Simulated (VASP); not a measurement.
# BN: single point with PBE

BN:

```
CELL_PARAMETERS angstrom
2.48991 0.00000 0.00000
-1.24496 2.15633 0.00000
0.00000 0.00000 4.44698
ATOMIC_POSITIONS crystal
B 0.66667 0.33333 0.99981
B 0.33333 0.66667 0.49981
N 0.66667 0.33333 0.57785
N 0.33333 0.66667 0.07785
```

This cell differs from its parent crystal: atoms shifted along a free coordinate, c/a of the conventional cell at fixed volume 1.7860.

```
Program             : VASP 6.6.1
Task                : single point
Functional          : PBE
Potentials or basis : VASP PAW PBE potentials, release 64 (B, N)
Cutoff              : 600 eV
k mesh              : 12 × 12 × 6
Occupations         : gaussian, width 0.05 eV
Spin                : no spin polarisation
```

```
Pressure               : 21.4 GPa
Largest force          : 1.579 eV/Å
Band gap on the k mesh : 4.69 eV (least direct gap 5.88 eV)
```

Forces on the atoms (eV/Å):
```
B    0.000  0.000 -1.579
B    0.000  0.000 -1.579
N    0.000  0.000  1.579
N    0.000  0.000  1.579
```

Stress tensor (GPa, compression positive):
```
30.85  0.00  0.00
 0.00 30.85  0.00
 0.00  0.00  2.38
```

Levels at points of the mesh, in eV from the valence-band top:
```csv
k point,band 4,band 5,band 6,band 7,band 8,band 9,band 10,band 11,band 12,band 13
"(0.00, 0.00, 0.00)",-2.56,-2.56,-1.37,-1.37,-0.05,5.88,9.17,9.17,10.68,11.29
"(0.50, 0.00, 0.00)",-9.38,-6.13,-5.60,-3.96,-3.09,6.26,7.06,10.10,10.30,12.95
"(0.00, 0.00, 0.50)",-6.14,-2.00,-2.00,-2.00,-2.00,9.79,9.79,10.10,10.10,10.10
"(0.50, 0.00, 0.50)",-10.61,-4.85,-4.85,-3.03,-3.03,5.04,5.04,9.00,9.00,15.98
```

Wall time 33 s on 1 thread of Intel Xeon 8481C, with other jobs on the host, peak memory 0.15 GiB.

Caveat: the stress differs along the axes, from 2 to 31 GPa; forces of over 1 eV/Å act on the atoms, so gaps and moduli don't describe the material at rest. A k mesh can miss the band edges.
